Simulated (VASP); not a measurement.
Yb:

```
Yb
1.0
     0.00000    2.74310    2.74310
     2.74310    0.00000    2.74310
     2.74310    2.74310    0.00000
Yb
1
Direct
  0.00000 0.00000 0.00000
```

Base run:

| Item | Value |
| --- | --- |
| Program | VASP 6.6.1 |
| Functional | PBEsol |
| Potentials or basis | VASP PAW PBE potentials, release 64 (Yb) |
| Cutoff | 520 eV |
| k mesh | 7 × 7 × 7 |
| Occupations | fermi-dirac, width 0.05 eV |
| Spin | collinear spin, ferromagnetic start |
| Starting moments | [1.2] μB |
| Fixed moment | 1.2 μB |

Its results: pressure -4.5 GPa; site moments Yb +0.54 μB.

Question: The run is repeated on the same cell with these changes: fixed moment from 1.2 μB to 1.5 μB; moments at the start from [1.2] to [1.5]. What comes out?

Answer: Pressure -3.8 GPa; site moments Yb +0.66 μB.

Caveats: the cell stands under tension; the PAW data sets were made with another functional, which shifts forces and pressure a little; the total moment is fixed, so each spin has its own Fermi level and the state may be an excited one.

Time and hardware: of two timed runs behind this (PBEsol single point), the shorter took 1.7 min of wall time and the longer 2.8 min, on one MPI rank of virtual AMD Turin. Launch command: `mpirun -np 1 vasp_std > vasp.out`. The hosts were shared, so the times are rough.
